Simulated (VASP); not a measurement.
# Mo (Pm-3m) in VASP: single point with PBE

Aim: the single point of Mo with PBE.

All numbers are computed with VASP 6.6.1; they aren't measurements. Logs are shortened: lines on timing, memory, paths and dates and some standing lists are left out, and cuts for length are marked.

## (1) The cell of the first run

Symmetry: Pm-3m, No. 221, cubic system. The conventional cell has a = 2.428 Å, b = 2.428 Å, c = 2.428 Å, α = 90.00°, β = 90.00°, γ = 90.00°. Mo (site symmetry m-3m) has 6 Mo at 2.43 Å within 3.2 Å.

This isn't the form of Mo at room conditions, which is bcc.

## (2) Single point, PBE

The input, INCAR:

```
ALGO = Normal
EDIFF = 1E-6
ENCUT = 500
GGA = PE
GGA_COMPAT = False
ISIF = 2
ISMEAR = -1
LASPH = True
LCHARG = False
LREAL = False
LWAVE = False
NBANDS = 13
NELM = 120
PREC = Accurate
SIGMA = 0.1
```

The input, KPOINTS:

```
k-points
0
Gamma
  16 16 16
```

The input, POSCAR:

```
Mo
1.0
    2.4280106928      0.0000000000      0.0000000000
    0.0000000000      2.4280106928      0.0000000000
    0.0000000000      0.0000000000      2.4280106928
Mo
1
Direct
    0.0000000000      0.0000000000      0.0000000000
```

Potentials or basis: VASP PAW PBE potentials, release 64 (Mo_sv).

Launch:

```console
$ cat potpaw_PBE.64/Mo_sv/POTCAR > POTCAR
$ mpirun -np 1 vasp_std > vasp.out
```

OUTCAR:

```text
EDIFF = 1E-6
   ENCUT = 500
   GGA = PE
   ISIF = 2
   ISMEAR = -1
   LASPH = True
   LREAL = False
   NELM = 120
   PREC = Accurate

 ion  position               nearest neighbor table
   1  0.000  0.000  0.000-

  LATTYP: Found a simple cubic cell.
 ALAT       =     2.4280106928

  Lattice vectors:

 A1 = (   2.4280106928,   0.0000000000,   0.0000000000)
 A2 = (   0.0000000000,   2.4280106928,   0.0000000000)
 A3 = (   0.0000000000,   0.0000000000,   2.4280106928)

Analysis of symmetry for initial positions (statically):
=====================================================================
 Subroutine PRICEL returns:
 Original cell was already a primitive cell.

 Routine SETGRP: Setting up the symmetry group for a
 simple cubic supercell.

 Subroutine GETGRP returns: Found 48 space group operations
 (whereof 48 operations were pure point group operations)
 out of a pool of 48 trial point group operations.

The static configuration has the point symmetry O_h .

Analysis of symmetry for dynamics (positions and initial velocities):
=====================================================================
 Subroutine PRICEL returns:
 Original cell was already a primitive cell.

 Routine SETGRP: Setting up the symmetry group for a
 simple cubic supercell.

 Subroutine GETGRP returns: Found 48 space group operations
 (whereof 48 operations were pure point group operations)
 out of a pool of 48 trial point group operations.

The dynamic configuration has the point symmetry O_h .

 Subroutine INISYM returns: Found 48 space group operations
 (whereof 48 operations are pure point group operations),
 and found     1 'primitive' translations

----------------------------------------------------------------------------------------

                                     Primitive cell

  volume of cell :      14.3137

  direct lattice vectors                    reciprocal lattice vectors
     2.428010693  0.000000000  0.000000000     0.411859801  0.000000000  0.000000000
     0.000000000  2.428010693  0.000000000     0.000000000  0.411859801  0.000000000
     0.000000000  0.000000000  2.428010693     0.000000000  0.000000000  0.411859801

  length of vectors
     2.428010693  2.428010693  2.428010693     0.411859801  0.411859801  0.411859801

  position of ions in fractional coordinates (direct lattice)
     0.000000000  0.000000000  0.000000000

  ion indices of the primitive-cell ions
   primitive index   ion index
                 1           1

----------------------------------------------------------------------------------------

 KPOINTS: k-points

Automatic generation of k-mesh.
 Grid dimensions read from file:
 generate k-points for:   16   16   16

 Generating k-lattice:

  Cartesian coordinates                     Fractional coordinates (reciprocal lattice)
     0.025741238  0.000000000  0.000000000     0.062500000  0.000000000  0.000000000
     0.000000000  0.025741238  0.000000000     0.000000000  0.062500000  0.000000000
     0.000000000  0.000000000  0.025741238     0.000000000  0.000000000  0.062500000

  Length of vectors
     0.025741238  0.025741238  0.025741238

  Shift w.r.t. Gamma in fractional coordinates (k-lattice)
     0.000000000  0.000000000  0.000000000

 Subroutine IBZKPT returns following result:
 ===========================================

 Found    165 irreducible k-points:

 Following reciprocal coordinates:
            Coordinates               Weight
  0.000000  0.000000  0.000000      1.000000
  0.062500  0.000000  0.000000      6.000000
  0.125000  0.000000  0.000000      6.000000
  0.187500  0.000000  0.000000      6.000000
  0.250000  0.000000  0.000000      6.000000
  0.312500  0.000000  0.000000      6.000000
[... 16 lines left out ...]
  0.437500  0.125000  0.000000     24.000000
  0.500000  0.125000  0.000000     12.000000
 [... further k-points ...]
   k-points           NKPTS =    165   k-points in BZ     NKDIM =    165   number of bands    NBANDS=     13
   number of dos      NEDOS =    301   number of ions     NIONS =      1
   total plane-waves  NPLWV =   5832
   dimension x,y,z NGX =    18 NGY =   18 NGZ =   18
   dimension x,y,z NGXF=    36 NGYF=   36 NGZF=   36
   ions per type =               1
   NGX,Y,Z   is equivalent  to a cutoff of  12.32, 12.32, 12.32 a.u.
   NGXF,Y,Z  is equivalent  to a cutoff of  24.65, 24.65, 24.65 a.u.
 SYSTEM =  unknown system
   PREC   = accura    normal or accurate (medium, high low for compatibility)
   ISTART =      0    job   : 0-new  1-cont  2-samecut
   ICHARG =      2    charge: 1-file 2-atom 10-const
   ISPIN  =      1    spin polarized calculation?
   LNONCOLLINEAR =      F non collinear calculations
   LSORBIT =      F    spin-orbit coupling
   LASPH  =      T    aspherical Exc in radial PAW
   ENCUT  =  500.0 eV  36.75 Ry    6.06 a.u.   4.43  4.43  4.43*2*pi/ulx,y,z
   NELM   =    120;   NELMIN=  2; NELMDL= -5     # of ELM steps
   EDIFF  = 0.1E-05   stopping-criterion for ELM
   LREAL  =      F    real-space projection
   EDIFFG = 0.1E-04   stopping-criterion for IOM
   NSW    =      0    number of steps for IOM
   IBRION =     -1    ionic relax: 0-MD 1-quasi-New 2-CG
   NFREE  =      0    steps in history (QN), initial steepest desc. (CG)
   ISIF   =      2    stress and relaxation
   ISYM   =      2    0-nonsym 1-usesym 2-fastsym
   POTIM  = 0.5000    time-step for ionic-motion
   TEBEG  =    0.0;   TEEND  =   0.0 temperature during run
   PSTRESS=    0.0 pullay stress
   NELECT =      14.0000    total number of electrons
   NUPDOWN=      -1.0000    fix difference up-down
   EMIN   =  10.00;   EMAX   =-10.00  energy-range for DOS
   EFERMI =   0.00;   METHOD = LEGACY
   ISMEAR =    -1;   SIGMA  =   0.10  broadening in eV -4-tet -1-fermi 0-gaus
   EFERMI_NEDOS =   21; number of points for ismear=-14 and -15
   IALGO  =     38    algorithm
   IMIX   =      4    mixing-type and parameters
     AMIX     =   0.40;   BMIX     =  1.00
     AMIX_MAG =   1.60;   BMIX_MAG =  1.00
  volume/ion in A,a.u.               =      14.31        96.59
  Fermi-wavevector in a.u.,A,eV,Ry     =   1.625051  3.070901 35.930126  2.640790
  Thomas-Fermi vector in A             =   2.718237
   LORBIT       =      0    0 simple, 1 ext, 2 COOP (PROOUT), +10 PAW based schemes
   GGA     = PE    functional components
   LHFCALC =     F    Hartree Fock is set to
   AEXX    =    0.0000 exact exchange contribution
   IVDW    =     0    specifies the selected vdW correction
   LEPSILON=     F    determine dielectric tensor
   LRPA    =     F    only Hartree local field effects (RPA)
 non-spin polarized calculation
  energy-cutoff  :      500.00
  volume of cell :       14.31
 maximum number of plane-waves:       377
 NGX is ok and might be reduce to    18

 number of electron      14.0000000 magnetization

 Free energy of the ion-electron system (eV)
  ---------------------------------------------------
  ext. energy  EPLUGINS =         0.00000000
  ---------------------------------------------------
  free energy    TOTEN  =        -9.25840394 eV

  energy without entropy =       -9.22326907  energy(sigma->0) =       -9.24083650

 E-fermi :  13.8805     XC(G=0): -13.7419

 val. band max:       13.8800301540   @ k =   0.5000   0.4375   0.1250
 cond. band min:      13.8871614541   @ k =   0.5000   0.3125   0.1875
 fundamental gap:      0.0071313002
 Fermi energy:        13.8805440896

 k-point     1 :       0.0000    0.0000    0.0000
  band No.  band energies     occupation
      1     -47.4045      2.00000
      2     -20.0505      2.00000
      3     -20.0505      2.00000
      4     -20.0505      2.00000
      5       6.8417      2.00000
      6       8.5360      2.00000
      7       8.5360      2.00000
      8      18.9784      0.00000
      9      18.9784      0.00000
     10      18.9784      0.00000
     11      31.2603      0.00000
     12      31.2603      0.00000
     13      31.2603      0.00000

 k-point     2 :       0.0625    0.0000    0.0000
  band No.  band energies     occupation
      1     -47.3895      2.00000
      2     -20.1627      2.00000
      3     -20.0409      2.00000
      4     -20.0409      2.00000
      5       6.9887      2.00000
      6       8.5750      2.00000
      7       8.7304      2.00000
      8      18.7350      0.00000
      9      18.7350      0.00000
     10      18.9954      0.00000
     11      30.5713      0.00000
     12      31.5742      0.00000
     13      31.5742      0.00000

 k-point     3 :       0.1250    0.0000    0.0000
  band No.  band energies     occupation
      1     -47.3462      2.00000
      2     -20.4755      2.00000
      3     -20.0136      2.00000
      4     -20.0136      2.00000
      5       7.3614      2.00000
      6       8.6883      2.00000
      7       9.3403      2.00000
      8      18.0996      0.00000
      9      18.0996      0.00000
     10      19.0440      0.00000
     11      29.0579      0.00000
     12      32.4058      0.00000
     13      32.4058      0.00000
[... 305 lines left out ...]
 k-point    23 :       0.4375    0.1250    0.0000
  band No.  band energies     occupation
      1     -46.9514      2.00000
      2     -22.5216      2.00000
      3     -20.2009      2.00000
      4     -19.7693      2.00000
      5       9.9418      2.00000
      6      10.8260      2.00000
      7      11.9345      2.00000
      8      14.8315      0.00015
      9      16.7352      0.00000
     10      18.6788      0.00000
     11      25.4072      0.00000
     12      29.7515      0.00000
     13      34.4766      0.00000

 k-point    24 :       0.5000    0.1250    0.0000
  band No.  band energies     occupation
      1     -46.9351      2.00000
      2     -22.6107      2.00000
      3     -20.1898      2.00000
      4     -19.7594      2.00000
      5      10.0273      2.00000
      6      11.1250      2.00000
      7      11.6338      2.00000
      8      14.7084      0.00051
      9      16.9134      0.00000
     10      18.7014      0.00000
     11      25.5895      0.00000
     12      29.5372      0.00000
     13      34.7489      0.00000

 [... further k-points ...]

------------------------ aborting loop because EDIFF is reached ----------------------------------------

  FORCE on cell =-STRESS in cart. coord.  units (eV):
  Direction    XX          YY          ZZ          XY          YZ          ZX
  --------------------------------------------------------------------------------------
  -------------------------------------------------------------------------------------
  Total        5.4864491      5.4864491      5.4864491      0.0000000      0.0000000     -0.0000000
  in kB      614.1156354    614.1156354    614.1156354      0.0000000      0.0000000     -0.0000000
  external PRESSURE =     614.1156354 kB  Pullay stress =       0.0000000 kB

 VOLUME and BASIS-vectors are now :
 -----------------------------------------------------------------------------
  energy-cutoff  :      500.00
  volume of cell :       14.31
      direct lattice vectors                 reciprocal lattice vectors
     2.428010693  0.000000000  0.000000000     0.411859801  0.000000000  0.000000000
     0.000000000  2.428010693  0.000000000     0.000000000  0.411859801  0.000000000
     0.000000000  0.000000000  2.428010693     0.000000000  0.000000000  0.411859801

 POSITION                                       TOTAL-FORCE (eV/Angst)
 -----------------------------------------------------------------------------------
      0.00000      0.00000      0.00000         0.000000      0.000000      0.000000
 -----------------------------------------------------------------------------------
    total drift:                               -0.000000      0.000000      0.000000

  FREE ENERGIE OF THE ION-ELECTRON SYSTEM (eV)
  ---------------------------------------------------
  free  energy   TOTEN  =        -9.2584039393 eV

  energy  without entropy=       -9.2232690653  energy(sigma->0) =       -9.24083650
```

It took 21 s on 1 thread of Intel Xeon 8481C, shared host; peak memory 0.14 GiB.

Results:

- Free energy: -9.2584 eV
- Pressure: 61.4 GPa
- Band gap on the k mesh: zero (bands 7 and 8 overlap by 2.91 eV)

Caveat: the cell stands under pressure.
